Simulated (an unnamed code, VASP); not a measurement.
# Cl: VASP beside the unnamed code

```
Cl
1.0
     3.58079    0.00000    0.00000
    -1.79040    3.10106    0.00000
     0.00000    0.00000    7.53428
Cl
4
Direct
  0.00000 0.00000 0.00000
  0.00000 0.00000 0.50000
  0.33333 0.66667 0.75000
  0.66667 0.33333 0.25000
```

Alike in both runs: task relaxation of cell and atoms; functional PBEsol; k mesh 15 × 15 × 6; occupations gaussian, width 0.1 eV; no spin polarisation.

```csv
,VASP,unnamed code
version,VASP 6.6.1,unnamed code
potentials or method,"VASP PAW PBE potentials, release 64 (Cl)","scalar-relativistic, plane waves, PAW"
plane-wave cutoff (eV),500,420
valence electrons in the cell,28,28
```

```csv
,VASP,unnamed code,unnamed code less VASP
"gap on the k mesh at the Fermi level, each at its own relaxed structure (eV)",none,none,-
relaxed volume (Å³/atom),21.02,21.08,+0.057
relaxed length of the cell vector where the two differ most in proportion (Å),3.605,3.612,+0.0066
```

VASP's potentials were made for PBE, not for PBEsol. A gap of «none» marks a metal or a gap that the smearing closes.
